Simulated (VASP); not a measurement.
# Hf2SiO6 (C222) in VASP: relaxation of cell and atoms with PBE

Aim: the relaxation of cell and atoms of Hf2SiO6 with PBE.

Program: VASP 6.6.1. These are calculated values, not measurements. Logs are shortened: lines on timing, memory, paths and dates and some standing lists are left out, and cuts for length are marked.

## (1) The cell of the first run

The structure is orthorhombic, space group C222 (No. 21). Conventional cell: a = 4.860 Å, b = 8.418 Å, c = 5.322 Å, α = 90.00°, β = 90.00°, γ = 90.00°. Within 2.1 Å of Hf (site symmetry 2) lie 4 O at 1.54 Å. Within 2.1 Å of Si (site symmetry 222) lie 4 O at 1.54 Å. O (site symmetry 2) has 2 Hf at 1.54 Å within 2.1 Å. Within 2.1 Å of O (site symmetry 1) lie 1 Hf at 1.54 Å and 1 Si at 1.54 Å.

## (2) Relaxation of cell and atoms, PBE

File INCAR:

```
  PREC = Accurate
  ENCUT = 800
  EDIFF = 1E-7
  ISMEAR = 0
  SIGMA = 0.1
  LREAL = F
  LASPH = T
  NELM = 120
  ALGO = Normal
  ISIF = 3
  LWAVE = F
  LCHARG = F
  GGA = PE
  IBRION = 2
  NSW = 90
  EDIFFG = -0.04
  GGA_COMPAT = F
  NELMIN = 4
  KPAR = 8
```

File KPOINTS:

```
Automatic mesh
0
Gamma
  6 6 4
```

File POSCAR:

```
Hf2SiO6
1.0
    2.4299587500     -4.2088120100      0.0000000000
    2.4299587500      4.2088120100      0.0000000000
    0.0000000000      0.0000000000      5.3216879600
Hf Si O
2 1 6
Direct
    0.5000000000      0.0000000000      0.8333333300
    0.0000000000      0.5000000000      0.1666666700
    0.5000000000      0.5000000000      0.5000000000
    0.2086053800      0.7913946200      0.0000000000
    0.4172107600      0.2086053800      0.6666666700
    0.7913946200      0.5827892400      0.3333333300
    0.7913946200      0.2086053800      0.0000000000
    0.5827892400      0.7913946200      0.6666666700
    0.2086053800      0.4172107600      0.3333333300
```

Potentials or basis: VASP PAW PBE potentials, release 64 (Hf_pv, Si, O).

Started as:

```bash
cat potpaw_PBE.64/Hf_pv/POTCAR potpaw_PBE.64/Si/POTCAR potpaw_PBE.64/O/POTCAR > POTCAR
mpirun -np 8 vasp_std > vasp.out
```

OUTCAR:

```text
PREC = Accurate
   ENCUT = 800
   EDIFF = 1E-7
   ISMEAR = 0
   LREAL = F
   LASPH = T
   NELM = 120
   ISIF = 3
   GGA = PE
   IBRION = 2
   NSW = 90
   EDIFFG = -0.04
   NELMIN = 4

 ion  position               nearest neighbor table
   1  0.500  0.000  0.833-   5 1.54   8 1.54   7 1.54   4 1.54   3 3.01   3 3.01   2 3.01   2 3.01

   2  0.000  0.500  0.167-   6 1.54   9 1.54   7 1.54   4 1.54   3 3.01   3 3.01   1 3.01   1 3.01

   3  0.500  0.500  0.500-   5 1.54   6 1.54   8 1.54   9 1.54   1 3.01   2 3.01   1 3.01   2 3.01

   4  0.209  0.791  0.000-   1 1.54   2 1.54
   5  0.417  0.209  0.667-   1 1.54   3 1.54
   6  0.791  0.583  0.333-   2 1.54   3 1.54
   7  0.791  0.209  0.000-   1 1.54   2 1.54
   8  0.583  0.791  0.667-   1 1.54   3 1.54
   9  0.209  0.417  0.333-   2 1.54   3 1.54

  LATTYP: Found a hexagonal cell.
 ALAT       =     4.8599174954
 C/A-ratio  =     1.0950161119

  Lattice vectors:

 A1 = (   2.4299587500,  -4.2088120100,   0.0000000000)
 A2 = (   2.4299587500,   4.2088120100,   0.0000000000)
 A3 = (   0.0000000000,   0.0000000000,   5.3216879600)

Analysis of symmetry for initial positions (statically):
=====================================================================
 Subroutine PRICEL returns:
 Original cell was already a primitive cell.

 Routine SETGRP: Setting up the symmetry group for a
 hexagonal supercell.

 Subroutine GETGRP returns: Found  4 space group operations
 (whereof  4 operations were pure point group operations)
 out of a pool of 24 trial point group operations.

The static configuration has the point symmetry D_2 .

Analysis of symmetry for dynamics (positions and initial velocities):
=====================================================================
 Subroutine PRICEL returns:
 Original cell was already a primitive cell.

 Routine SETGRP: Setting up the symmetry group for a
 hexagonal supercell.

 Subroutine GETGRP returns: Found  4 space group operations
 (whereof  4 operations were pure point group operations)
 out of a pool of 24 trial point group operations.

The dynamic configuration has the point symmetry D_2 .

 Subroutine INISYM returns: Found  4 space group operations
 (whereof  4 operations are pure point group operations),
 and found     1 'primitive' translations

----------------------------------------------------------------------------------------

                                     Primitive cell

  volume of cell :     108.8524

  direct lattice vectors                    reciprocal lattice vectors
     2.429958750 -4.208812010  0.000000000     0.205764810 -0.118798368  0.000000000
     2.429958750  4.208812010  0.000000000     0.205764810  0.118798368  0.000000000
     0.000000000  0.000000000  5.321687960     0.000000000  0.000000000  0.187910304

  length of vectors
     4.859917495  4.859917495  5.321687960     0.237596737  0.237596737  0.187910304

  position of ions in fractional coordinates (direct lattice)
     0.500000000  0.000000000  0.833333330
     0.000000000  0.500000000  0.166666670
     0.500000000  0.500000000  0.500000000
     0.208605380  0.791394620  0.000000000
     0.417210760  0.208605380  0.666666670
     0.791394620  0.582789240  0.333333330
     0.791394620  0.208605380  0.000000000
     0.582789240  0.791394620  0.666666670
     0.208605380  0.417210760  0.333333330

  ion indices of the primitive-cell ions
   primitive index   ion index
                 1           1
                 2           2
                 3           3
                 4           4
                 5           5
                 6           6
                 7           7
                 8           8
                 9           9

----------------------------------------------------------------------------------------

 KPOINTS: Automatic mesh

Automatic generation of k-mesh.
 Grid dimensions read from file:
 generate k-points for:    6    6    4

 Generating k-lattice:

  Cartesian coordinates                     Fractional coordinates (reciprocal lattice)
     0.034294135 -0.019799728  0.000000000     0.166666667  0.000000000  0.000000000
     0.034294135  0.019799728  0.000000000     0.000000000  0.166666667  0.000000000
     0.000000000  0.000000000  0.046977576     0.000000000  0.000000000  0.250000000

  Length of vectors
     0.039599456  0.039599456  0.046977576

  Shift w.r.t. Gamma in fractional coordinates (k-lattice)
     0.000000000  0.000000000  0.000000000

 Subroutine IBZKPT returns following result:
 ===========================================

 Found     39 irreducible k-points:

 Following reciprocal coordinates:
            Coordinates               Weight
  0.000000  0.000000  0.000000      1.000000
  0.166667  0.000000  0.000000      4.000000
 -0.166667  0.166667  0.000000      2.000000
  0.333333 -0.000000  0.000000      4.000000
 -0.333333  0.333333  0.000000      2.000000
  0.500000 -0.000000  0.000000      2.000000
[... 16 lines left out ...]
  0.333333  0.166667  0.250000      8.000000
 -0.166667  0.500000  0.250000      8.000000
 [... further k-points ...]
   k-points           NKPTS =     39   k-points in BZ     NKDIM =     39   number of bands    NBANDS=     36
   number of dos      NEDOS =    301   number of ions     NIONS =      9
   total plane-waves  NPLWV = 115200
   dimension x,y,z NGX =    48 NGY =   48 NGZ =   50
   dimension x,y,z NGXF=    96 NGYF=   96 NGZF=  100
   ions per type =               2   1   6
   NGX,Y,Z   is equivalent  to a cutoff of  16.42, 16.42, 15.62 a.u.
   NGXF,Y,Z  is equivalent  to a cutoff of  32.84, 32.84, 31.24 a.u.
 SYSTEM =  unknown system
   PREC   = accura    normal or accurate (medium, high low for compatibility)
   ISTART =      0    job   : 0-new  1-cont  2-samecut
   ICHARG =      2    charge: 1-file 2-atom 10-const
   ISPIN  =      1    spin polarized calculation?
   LNONCOLLINEAR =      F non collinear calculations
   LSORBIT =      F    spin-orbit coupling
   LASPH  =      T    aspherical Exc in radial PAW
   ENCUT  =  800.0 eV  58.80 Ry    7.67 a.u.  11.21 11.21 12.27*2*pi/ulx,y,z
   NELM   =    120;   NELMIN=  4; NELMDL= -5     # of ELM steps
   EDIFF  = 0.1E-06   stopping-criterion for ELM
   LREAL  =      F    real-space projection
   EDIFFG = -.4E-01   stopping-criterion for IOM
   NSW    =     90    number of steps for IOM
   IBRION =      2    ionic relax: 0-MD 1-quasi-New 2-CG
   NFREE  =      1    steps in history (QN), initial steepest desc. (CG)
   ISIF   =      3    stress and relaxation
   ISYM   =      2    0-nonsym 1-usesym 2-fastsym
   POTIM  = 0.5000    time-step for ionic-motion
   TEBEG  =    0.0;   TEEND  =   0.0 temperature during run
   PSTRESS=    0.0 pullay stress
   NELECT =      60.0000    total number of electrons
   NUPDOWN=      -1.0000    fix difference up-down
   EMIN   =  10.00;   EMAX   =-10.00  energy-range for DOS
   EFERMI =   0.00;   METHOD = LEGACY
   ISMEAR =     0;   SIGMA  =   0.10  broadening in eV -4-tet -1-fermi 0-gaus
   EFERMI_NEDOS =   21; number of points for ismear=-14 and -15
   IALGO  =     38    algorithm
   IMIX   =      4    mixing-type and parameters
     AMIX     =   0.40;   BMIX     =  1.00
     AMIX_MAG =   1.60;   BMIX_MAG =  1.00
  volume/ion in A,a.u.               =      12.09        81.62
  Fermi-wavevector in a.u.,A,eV,Ry     =   1.342289  2.536558 24.514151  1.801739
  Thomas-Fermi vector in A             =   2.470455
   LORBIT       =      0    0 simple, 1 ext, 2 COOP (PROOUT), +10 PAW based schemes
   GGA     = PE    functional components
   LHFCALC =     F    Hartree Fock is set to
   AEXX    =    0.0000 exact exchange contribution
   IVDW    =     0    specifies the selected vdW correction
   LEPSILON=     F    determine dielectric tensor
   LRPA    =     F    only Hartree local field effects (RPA)
 conjugate gradient relaxation of ions
 non-spin polarized calculation
 Gauss-broadening in eV      SIGMA  =   0.10
  energy-cutoff  :      800.00
  volume of cell :      108.85
 maximum number of plane-waves:      5641
 NGX is ok and might be reduce to    48
   NGX = 23   NGY = 23   NGZ = 25

--------------------------------------- Ionic step        1  -------------------------------------------

 number of electron      60.0000002 magnetization

 Free energy of the ion-electron system (eV)
  ---------------------------------------------------
  ext. energy  EPLUGINS =         0.00000000
  ---------------------------------------------------
  free energy    TOTEN  =       -45.47533227 eV

  energy without entropy =      -45.47533227  energy(sigma->0) =      -45.47533227

 E-fermi :   3.3839     XC(G=0):  -9.7883

 val. band max:        2.9437670118   @ k =   0.0000   0.0000   0.2500
 cond. band min:       6.2862627306   @ k =   0.0000   0.0000   0.0000
 fundamental gap:      3.3424957188
 Fermi energy:         3.3839202074

 k-point     1 :       0.0000    0.0000    0.0000
  band No.  band energies     occupation
      1     -27.6176      2.00000
      2     -27.1955      2.00000
      3     -26.7762      2.00000
      4     -26.6579      2.00000
      5     -26.1399      2.00000
      6     -25.4822      2.00000
[... 1010 lines left out ...]
  energy  without entropy=       54.0433192254  energy(sigma->0) =       54.00231289

--------------------------------------- Ionic step        3  -------------------------------------------

 number of electron      59.9999549 magnetization

------------------------ aborting loop EDIFF was not reached (unconverged)  ----------------------------

  FORCE on cell =-STRESS in cart. coord.  units (eV):
  Direction    XX          YY          ZZ          XY          YZ          ZX
  --------------------------------------------------------------------------------------
  -------------------------------------------------------------------------------------
  Total     -640.6829325    237.7880583   -649.9879623      0.0000000      0.0000000      0.0000000
  in kB     -145.7530525     54.0959242   -147.8699132      0.0000000      0.0000000      0.0000000
  external PRESSURE =     -79.8423472 kB  Pullay stress =       0.0000000 kB

 VOLUME and BASIS-vectors are now :
 -----------------------------------------------------------------------------
  energy-cutoff  :      800.00
  volume of cell :     7042.65
      direct lattice vectors                 reciprocal lattice vectors
     9.642638763-17.136147702  0.000000000     0.051853026 -0.029178087  0.000000000
     9.642638763 17.136147702  0.000000000     0.051853026  0.029178087  0.000000000
     0.000000000  0.000000000 21.310664325     0.000000000  0.000000000  0.046924863

 POSITION                                       TOTAL-FORCE (eV/Angst)
 -----------------------------------------------------------------------------------
      4.82132     -8.56807     17.80607         0.000000     -0.000000     -1.922371
      4.82132      8.56807      3.50459         0.000000     -0.000000      1.922371
      9.64264      0.00000     10.65533         0.000000     -0.000000      0.000000
      9.64264     16.87479      0.00000         0.000000  -1775.587523      0.000000
      8.38550      8.01599      6.16283        -0.721227      0.071501     -0.832495
     10.89978      8.01599     15.14784         0.721227      0.071501      0.832495
      9.64264    -16.87479      0.00000         0.000000   1775.587523      0.000000
     10.89978     -8.01599      6.16283         0.721227     -0.071501     -0.832495
      8.38550     -8.01599     15.14784        -0.721227     -0.071501      0.832495
 -----------------------------------------------------------------------------------
    total drift:                                0.000000     -0.000003      0.000000
[... 1892 lines left out ...]
     35       6.0853      0.00000
     36       6.2589      0.00000

 [... further k-points ...]

[... ionic steps 4 to 47 ...]

--------------------------------------- Ionic step       48  -------------------------------------------

 number of electron      60.0000004 magnetization

------------------------ aborting loop because EDIFF is reached ----------------------------------------

  FORCE on cell =-STRESS in cart. coord.  units (eV):
  Direction    XX          YY          ZZ          XY          YZ          ZX
  --------------------------------------------------------------------------------------
  -------------------------------------------------------------------------------------
  Total       -0.0005442     -0.1698877      0.2391908      0.0000000      0.0000000      0.0000000
  in kB       -0.0046528     -1.4524694      2.0449823      0.0000000      0.0000000      0.0000000
  external PRESSURE =       0.1959534 kB  Pullay stress =       0.0000000 kB
[... 71 lines left out ...]
  energy  without entropy=      -83.1926615573  energy(sigma->0) =      -83.19266156

--------------------------------------- Ionic step       50  -------------------------------------------

 number of electron      60.0000003 magnetization

 Free energy of the ion-electron system (eV)
  ---------------------------------------------------
  ext. energy  EPLUGINS =         0.00000000
  ---------------------------------------------------
  free energy    TOTEN  =       -83.19308752 eV

  energy without entropy =      -83.19308752  energy(sigma->0) =      -83.19308752

 E-fermi :  -1.3942     XC(G=0):  -7.5094

 val. band max:       -1.8514057791   @ k =   0.0000   0.0000   0.5000
 cond. band min:       2.7742050847   @ k =   0.0000   0.0000   0.0000
 fundamental gap:      4.6256108639
 Fermi energy:        -1.3942248904

 k-point     1 :       0.0000    0.0000    0.0000
  band No.  band energies     occupation
      1     -30.5237      2.00000
      2     -30.4892      2.00000
      3     -30.4617      2.00000
      4     -30.4528      2.00000
      5     -30.3784      2.00000
      6     -30.3190      2.00000
[... 963 lines left out ...]
  FREE ENERGIE OF THE ION-ELECTRON SYSTEM (eV)
  ---------------------------------------------------
  free  energy   TOTEN  =       -83.1930875179 eV

  energy  without entropy=      -83.1930875179  energy(sigma->0) =      -83.19308752

 reached required accuracy - stopping structural energy minimisation
```

It took 42 min on 8 MPI ranks of Intel Xeon Platinum 8488C (Sapphire Rapids), shared host; peak memory 0.57 GiB.

What came out:

```
Free energy                           : -83.1931 eV
Relaxed volume                        : 20.84 Å³/atom
Relaxed cell                          : a = 5.735 Å, b = 5.735 Å, c = 6.395 Å, α = 90.00°, β = 90.00°, γ = 116.88°
Space group after relaxing (to 0.1 Å) : C222 (No. 21)
Pressure after relaxing               : -0.1 GPa
Largest force after relaxing          : 0.022 eV/Å
Band gap on the k mesh                : 4.63 eV (least direct gap 4.80 eV)
```

Forces on the atoms (eV/Å):
```
Hf   0.000  0.000  0.021
Hf   0.000  0.000 -0.021
Si   0.000  0.000  0.000
O    0.000 -0.017  0.000
O    0.002  0.014 -0.016
O   -0.002  0.014  0.016
O    0.000  0.017  0.000
O   -0.002 -0.014 -0.016
O    0.002 -0.014  0.016
```

Stress tensor (GPa, compression positive):
```
-0.22  0.00  0.00
 0.00 -0.14  0.00
 0.00  0.00 -0.09
```

Final structure:
```
Hf Si O
1.0
     3.00166   -4.88670    0.00000
     3.00166    4.88670    0.00000
     0.00000    0.00000    6.39464
Hf Si O
2 1 6
Direct
  0.50000 0.00000 0.82126
  0.00000 0.50000 0.17874
  0.50000 0.50000 0.50000
  0.20113 0.79887 0.00000
  0.24572 0.43911 0.35252
  0.56089 0.75428 0.64748
  0.79887 0.20113 0.00000
  0.75428 0.56089 0.35252
  0.43911 0.24572 0.64748
```

Caveat: the volume moved by over 15 % at a fixed basis, so the end points are rough; spin-orbit coupling is left out, which moves the levels of the heavy elements.
